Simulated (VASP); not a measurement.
CdF2: single point with r2SCAN

Crystal: CdF2.

```
CELL_PARAMETERS angstrom
0.00000 2.69418 2.69418
2.69418 0.00000 2.69418
2.69418 2.69418 0.00000
ATOMIC_POSITIONS crystal
Cd 0.00000 0.00000 0.00000
F 0.25000 0.25000 0.25000
F 0.75000 0.75000 0.75000
```

- Program: VASP 6.6.1
- Task: single point
- Functional: r2SCAN
- Potentials or basis: VASP PAW PBE potentials, release 64 (Cd, F)
- Cutoff: 660 eV
- k mesh: 6 × 6 × 6
- Occupations: fermi-dirac, width 0.05 eV
- Spin: no spin polarisation
- Dipole correction: no
- Further INCAR settings: ALGO = Normal; EDIFF = 1e-06; NBANDS = 20

- Pressure: 0.7 GPa
- Band gap on the k mesh: 3.77 eV (least direct gap 4.26 eV)

Levels at points of the mesh, in eV from the valence-band top:
| k point | band 9 | band 10 | band 11 | band 12 | band 13 | band 14 | band 15 | band 16 | band 17 | band 18 |
| --- | --- | --- | --- | --- | --- | --- | --- | --- | --- | --- |
| (0.00, 0.00, 0.00) | -0.97 | -0.97 | -0.48 | -0.48 | -0.48 | 3.77 | 13.64 | 13.64 | 13.64 | 17.94 |
| (0.50, 0.00, 0.00) | -2.26 | -1.83 | -1.83 | -0.38 | -0.38 | 8.01 | 9.72 | 15.62 | 15.62 | 18.98 |
| (0.50, 0.50, 0.00) | -2.95 | -2.95 | -0.49 | -0.07 | -0.07 | 8.90 | 10.57 | 12.21 | 15.33 | 15.33 |

It took 37 s on 1 thread of Intel Xeon 8259CL, with other jobs on the host, peak memory 0.19 GiB.

Caveat: the PAW data sets were made with another functional, which shifts forces and pressure a little. A k mesh can miss the band edges.
